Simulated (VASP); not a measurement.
# C (a cell with a defect) in VASP: single point with PBEsol

Aim: the single point of C (a cell with a defect) with PBEsol.

All numbers are computed with VASP 6.6.1; they aren't measurements. Logs are shortened: lines on timing, memory, paths and dates and some standing lists are left out, and cuts for length are marked.

### 1 The cell of the first run

The cell holds a defect, 15 atoms: a = 5.026 Å, b = 5.026 Å, c = 5.026 Å, α = 60.00°, β = 60.00°, γ = 60.00°.

### 2 Single point, PBEsol

Contents of INCAR:

```
SYSTEM = C
PREC = Accurate ; ENCUT = 1000
EDIFF = 1E-6 ; ISMEAR = 0
SIGMA = 0.05 ; LREAL = Auto
LASPH = .TRUE. ; NELM = 120
ALGO = Normal ; ISIF = 2
LWAVE = .FALSE. ; LCHARG = .FALSE.
GGA = PS ; NBANDS = 43
GGA_COMPAT = .FALSE.
```

Contents of KPOINTS:

```
Automatic mesh
0
G
  6 6 6
  0 0 0
```

Contents of POSCAR:

```
C
1.0
    0.0000000000      3.5537981836     -3.5537981836
   -3.5537981836      0.0000000000     -3.5537981836
   -3.5537981836      3.5537981836      0.0000000000
C
15
Direct
    0.2500000000      0.7500000000      0.2500000000
    0.7500000000      0.2500000000      0.2500000000
    0.2500000000      0.2500000000      0.2500000000
    0.7500000000      0.7500000000      0.7500000000
    0.2500000000      0.7500000000      0.7500000000
    0.7500000000      0.2500000000      0.7500000000
    0.2500000000      0.2500000000      0.7500000000
    0.8750000000      0.3750000000      0.3750000000
    0.3750000000      0.3750000000      0.3750000000
    0.8437500000      0.8437500000      0.3437500000
    0.3750000000      0.8750000000      0.3750000000
    0.8750000000      0.3750000000      0.8750000000
    0.3750000000      0.3750000000      0.8750000000
    0.8750000000      0.8750000000      0.8750000000
    0.3750000000      0.8750000000      0.8750000000
```

Potentials or basis: VASP PAW PBE potentials, release 64 (C_h).

The run is started by

```sh
> cat potpaw_PBE.64/C_h/POTCAR > POTCAR
> mpirun -np 1 vasp_std > vasp.out
```

OUTCAR:

```text
SYSTEM = C
   PREC = Accurate
   ENCUT = 1000
   EDIFF = 1E-6
   ISMEAR = 0
   LREAL = Auto
   LASPH = .TRUE.
   NELM = 120
   ISIF = 2
   GGA = PS

 ion  position               nearest neighbor table
   1  0.250  0.750  0.250-
   2  0.750  0.250  0.250-
   3  0.250  0.250  0.250-
   4  0.750  0.750  0.750-
   5  0.250  0.750  0.750-
   6  0.750  0.250  0.750-
   7  0.250  0.250  0.750-
   8  0.875  0.375  0.375-
   9  0.375  0.375  0.375-
  10  0.844  0.844  0.344-
  11  0.375  0.875  0.375-
  12  0.875  0.375  0.875-
  13  0.375  0.375  0.875-
  14  0.875  0.875  0.875-
  15  0.375  0.875  0.875-

  LATTYP: Found a face centered cubic cell.
 ALAT       =     7.1075963672

  Lattice vectors:

 A1 = (   0.0000000000,   3.5537981836,  -3.5537981836)
 A2 = (  -3.5537981836,   0.0000000000,  -3.5537981836)
 A3 = (  -3.5537981836,   3.5537981836,   0.0000000000)

Analysis of symmetry for initial positions (statically):
=====================================================================
 Subroutine PRICEL returns:
 Original cell was already a primitive cell.

 Routine SETGRP: Setting up the symmetry group for a
 face centered cubic supercell.

 Subroutine GETGRP returns: Found  6 space group operations
 (whereof  2 operations were pure point group operations)
 out of a pool of 48 trial point group operations.

The static configuration has the point symmetry C_1h.
 The point group associated with its full space group is C_3v.

Analysis of symmetry for dynamics (positions and initial velocities):
=====================================================================
 Subroutine PRICEL returns:
 Original cell was already a primitive cell.

 Routine SETGRP: Setting up the symmetry group for a
 face centered cubic supercell.

 Subroutine GETGRP returns: Found  6 space group operations
 (whereof  2 operations were pure point group operations)
 out of a pool of 48 trial point group operations.

The dynamic configuration has the point symmetry C_1h.
 The point group associated with its full space group is C_3v.

 Subroutine INISYM returns: Found  6 space group operations
 (whereof  2 operations are pure point group operations),
 and found     1 'primitive' translations

----------------------------------------------------------------------------------------

                                     Primitive cell

  volume of cell :      89.7653

  direct lattice vectors                    reciprocal lattice vectors
     0.000000000  3.553798184 -3.553798184     0.140694540  0.140694540 -0.140694540
    -3.553798184  0.000000000 -3.553798184    -0.140694540 -0.140694540 -0.140694540
    -3.553798184  3.553798184  0.000000000    -0.140694540  0.140694540  0.140694540

  length of vectors
     5.025829589  5.025829589  5.025829589     0.243690091  0.243690091  0.243690091

  position of ions in fractional coordinates (direct lattice)
     0.250000000  0.750000000  0.250000000
     0.750000000  0.250000000  0.250000000
     0.250000000  0.250000000  0.250000000
     0.750000000  0.750000000  0.750000000
     0.250000000  0.750000000  0.750000000
     0.750000000  0.250000000  0.750000000
     0.250000000  0.250000000  0.750000000
     0.875000000  0.375000000  0.375000000
     0.375000000  0.375000000  0.375000000
     0.843750000  0.843750000  0.343750000
     0.375000000  0.875000000  0.375000000
     0.875000000  0.375000000  0.875000000
     0.375000000  0.375000000  0.875000000
     0.875000000  0.875000000  0.875000000
     0.375000000  0.875000000  0.875000000

  ion indices of the primitive-cell ions
   primitive index   ion index
                 1           1
                 2           2
                 3           3
                 4           4
                 5           5
                 6           6
                 7           7
                 8           8
                 9           9
                10          10
                11          11
                12          12
                13          13
                14          14
                15          15

----------------------------------------------------------------------------------------

 KPOINTS: Automatic mesh

Automatic generation of k-mesh.
 Grid dimensions read from file:
 generate k-points for:    6    6    6

 Generating k-lattice:

  Cartesian coordinates                     Fractional coordinates (reciprocal lattice)
     0.023449090  0.023449090 -0.023449090     0.166666667  0.000000000  0.000000000
    -0.023449090 -0.023449090 -0.023449090     0.000000000  0.166666667  0.000000000
    -0.023449090  0.023449090  0.023449090     0.000000000  0.000000000  0.166666667

  Length of vectors
     0.040615015  0.040615015  0.040615015

  Shift w.r.t. Gamma in fractional coordinates (k-lattice)
     0.000000000  0.000000000  0.000000000

 Subroutine IBZKPT returns following result:
 ===========================================

 Found     32 irreducible k-points:

 Following reciprocal coordinates:
            Coordinates               Weight
  0.000000  0.000000  0.000000      1.000000
  0.166667  0.000000  0.000000      6.000000
  0.166667  0.166667  0.166667      2.000000
  0.333333  0.000000  0.000000      6.000000
  0.333333  0.333333  0.333333      2.000000
  0.500000  0.000000  0.000000      3.000000
[... 16 lines left out ...]
  0.500000  0.166667  0.500000      6.000000
 -0.333333  0.333333  0.000000      6.000000
 [... further k-points ...]
   k-points           NKPTS =     32   k-points in BZ     NKDIM =     32   number of bands    NBANDS=     43
   number of dos      NEDOS =    301   number of ions     NIONS =     15
   total plane-waves  NPLWV = 157464
   dimension x,y,z NGX =    54 NGY =   54 NGZ =   54
   dimension x,y,z NGXF=   108 NGYF=  108 NGZF=  108
   ions per type =              15
   NGX,Y,Z   is equivalent  to a cutoff of  17.86, 17.86, 17.86 a.u.
   NGXF,Y,Z  is equivalent  to a cutoff of  35.72, 35.72, 35.72 a.u.
 SYSTEM =  C
   PREC   = accura    normal or accurate (medium, high low for compatibility)
   ISTART =      0    job   : 0-new  1-cont  2-samecut
   ICHARG =      2    charge: 1-file 2-atom 10-const
   ISPIN  =      1    spin polarized calculation?
   LNONCOLLINEAR =      F non collinear calculations
   LSORBIT =      F    spin-orbit coupling
   LASPH  =      T    aspherical Exc in radial PAW
   ENCUT  = 1000.0 eV  73.50 Ry    8.57 a.u.  12.96 12.96 12.96*2*pi/ulx,y,z
   NELM   =    120;   NELMIN=  2; NELMDL= -5     # of ELM steps
   EDIFF  = 0.1E-05   stopping-criterion for ELM
   LREAL  =      T    real-space projection
   EDIFFG = 0.1E-04   stopping-criterion for IOM
   NSW    =      0    number of steps for IOM
[... 5 lines left out ...]
   TEBEG  =    0.0;   TEEND  =   0.0 temperature during run
   PSTRESS=    0.0 pullay stress
   NELECT =      60.0000    total number of electrons
   NUPDOWN=      -1.0000    fix difference up-down
   EMIN   =  10.00;   EMAX   =-10.00  energy-range for DOS
   EFERMI =   0.00;   METHOD = LEGACY
   ISMEAR =     0;   SIGMA  =   0.05  broadening in eV -4-tet -1-fermi 0-gaus
   EFERMI_NEDOS =   21; number of points for ismear=-14 and -15
   IALGO  =     38    algorithm
   IMIX   =      4    mixing-type and parameters
     AMIX     =   0.40;   BMIX     =  1.00
     AMIX_MAG =   1.60;   BMIX_MAG =  1.00
  volume/ion in A,a.u.               =       5.98        40.38
  Fermi-wavevector in a.u.,A,eV,Ry     =   1.431383  2.704921 27.876392  2.048857
  Thomas-Fermi vector in A             =   2.551125
   LORBIT       =      0    0 simple, 1 ext, 2 COOP (PROOUT), +10 PAW based schemes
   GGA     = PS    functional components
   LHFCALC =     F    Hartree Fock is set to
   AEXX    =    0.0000 exact exchange contribution
   IVDW    =     0    specifies the selected vdW correction
   LEPSILON=     F    determine dielectric tensor
   LRPA    =     F    only Hartree local field effects (RPA)
 non-spin polarized calculation
 Gauss-broadening in eV      SIGMA  =   0.05
  energy-cutoff  :     1000.00
  volume of cell :       89.77
 maximum number of plane-waves:      6470
 NGX is ok and might be reduce to    54

 number of electron      60.0000000 magnetization

 Free energy of the ion-electron system (eV)
  ---------------------------------------------------
  ext. energy  EPLUGINS =         0.00000000
  ---------------------------------------------------
  free energy    TOTEN  =      -136.70861521 eV

  energy without entropy =     -136.70366612  energy(sigma->0) =     -136.70614066

 E-fermi :  10.6978     XC(G=0): -13.3506

 val. band max:       10.6938901854   @ k =   0.3333   0.1667   0.3333
 cond. band min:      10.7035535105   @ k =   0.5000   0.5000   0.0000
 fundamental gap:      0.0096633251
 Fermi energy:        10.6977964706

 k-point     1 :       0.0000    0.0000    0.0000
  band No.  band energies     occupation
      1     -10.9441      2.00000
      2      -5.4102      2.00000
      3      -5.4102      2.00000
      4      -5.2547      2.00000
      5      -4.3673      2.00000
      6      -3.1927      2.00000
[... 34 lines left out ...]
     41      16.3895      0.00000
     42      17.9112      0.00000

 k-point     2 :       0.1667    0.0000    0.0000
  band No.  band energies     occupation
      1     -10.7574      2.00000
      2      -6.4046      2.00000
      3      -5.4308      2.00000
      4      -5.3098      2.00000
      5      -4.7673      2.00000
      6      -3.6158      2.00000
[... 979 lines left out ...]
     41      19.3131      0.00000
     42      19.5465      0.00000

 k-point    24 :      -0.3333    0.3333    0.0000
  band No.  band energies     occupation
      1      -9.0942      2.00000
      2      -8.3709      2.00000
      3      -7.7582      2.00000
      4      -6.0453      2.00000
      5      -5.7062      2.00000
      6      -3.4621      2.00000
[... 34 lines left out ...]
     41      19.3349      0.00000
     42      20.0709      0.00000

 [... further k-points ...]

 [bands above 42 left out]

------------------------ aborting loop because EDIFF is reached ----------------------------------------

  FORCE on cell =-STRESS in cart. coord.  units (eV):
  Direction    XX          YY          ZZ          XY          YZ          ZX
  --------------------------------------------------------------------------------------
  -------------------------------------------------------------------------------------
  Total       -6.1204140     -6.1204140     -6.1204140      5.1921963      5.1921963     -5.1921963
  in kB     -109.2403558   -109.2403558   -109.2403558     92.6730387     92.6730387    -92.6730387
  external PRESSURE =    -109.2403558 kB  Pullay stress =       0.0000000 kB

 VOLUME and BASIS-vectors are now :
 -----------------------------------------------------------------------------
  energy-cutoff  :     1000.00
  volume of cell :       89.77
      direct lattice vectors                 reciprocal lattice vectors
     0.000000000  3.553798184 -3.553798184     0.140694540  0.140694540 -0.140694540
    -3.553798184  0.000000000 -3.553798184    -0.140694540 -0.140694540 -0.140694540
    -3.553798184  3.553798184  0.000000000    -0.140694540  0.140694540  0.140694540

 POSITION                                       TOTAL-FORCE (eV/Angst)
 -----------------------------------------------------------------------------------
     -3.55380      1.77690     -3.55380         1.772635     -0.351615      0.351615
     -1.77690      3.55380     -3.55380         0.351615     -1.772635      0.351615
     -1.77690      1.77690     -1.77690        -0.099140      0.099140     -0.754691
     -5.33070      5.33070     -5.33070         0.351615     -0.351615      1.772635
     -5.33070      3.55380     -3.55380        -0.099140      0.754691     -0.099140
     -3.55380      5.33070     -3.55380        -0.754691      0.099140     -0.099140
     -3.55380      3.55380     -1.77690        -0.010754      0.010754     -0.010754
     -2.66535      4.44225     -4.44225         2.226345      2.496290      2.226345
     -2.66535      2.66535     -2.66535        -0.009096      0.009096     -0.204999
     -4.22014      4.22014     -5.99703        -3.339543      3.339543     -3.339543
     -4.44225      2.66535     -4.44225        -2.496290     -2.226345      2.226345
     -4.44225      6.21915     -4.44225        -0.204999      0.009096     -0.009096
     -4.44225      4.44225     -2.66535         0.094195     -0.094195      0.094195
     -6.21915      6.21915     -6.21915         2.226345     -2.226345     -2.496290
     -6.21915      4.44225     -4.44225        -0.009096      0.204999     -0.009096
 -----------------------------------------------------------------------------------
    total drift:                                0.000034     -0.000034      0.000034

  FREE ENERGIE OF THE ION-ELECTRON SYSTEM (eV)
  ---------------------------------------------------
  free  energy   TOTEN  =      -136.7086152070 eV

  energy  without entropy=     -136.7036661211  energy(sigma->0) =     -136.70614066
```

Run time: 17 min. Hardware: 1 thread of Intel Xeon 6975P-C (Granite Rapids), shared host; peak memory 0.5 GiB.

What came out:

```yaml
Free_energy: -136.7086 eV
Pressure: -10.9 GPa
Largest_force: 5.784 eV/Å
Band_gap_on_the_k_mesh: zero (bands 30 and 31 overlap by 2.48 eV)
```

Forces in eV/Å, atoms in the order of the input:
```
C    1.773 -0.352  0.352
C    0.352 -1.773  0.352
C   -0.099  0.099 -0.755
C    0.352 -0.352  1.773
C   -0.099  0.755 -0.099
C   -0.755  0.099 -0.099
C   -0.011  0.011 -0.011
C    2.226  2.496  2.226
C   -0.009  0.009 -0.205
C   -3.340  3.340 -3.340
C   -2.496 -2.226  2.226
C   -0.205  0.009 -0.009
C    0.094 -0.094  0.094
C    2.226 -2.226 -2.496
C   -0.009  0.205 -0.009
```

Levels at points of the mesh, in eV from the Fermi level:
```csv
k point,band 26,band 27,band 28,band 29,band 30,band 31,band 32,band 33,band 34,band 35
"(0.00, 0.00, 0.00)",-2.62,-1.56,-1.56,-1.50,2.19,2.30,2.30,3.93,3.93,4.13
"(0.50, 0.00, 0.00)",-3.88,-3.37,-2.41,-2.23,-2.20,1.61,1.63,4.95,5.17,5.42
"(0.50, 0.50, 0.50)",-4.05,-4.05,-1.83,-1.47,-1.47,0.69,0.69,5.75,5.75,5.94
"(0.50, 0.50, 0.00)",-4.13,-3.75,-3.57,-2.58,-1.86,0.01,1.02,4.15,4.40,6.82
```

Caveat: the cell differs from its parent crystal (atoms taken out, atom 10 moved 0.250 of the way to it and +0.000 Å across, host rigid); the PAW data sets were made with another functional, which shifts forces and pressure a little.
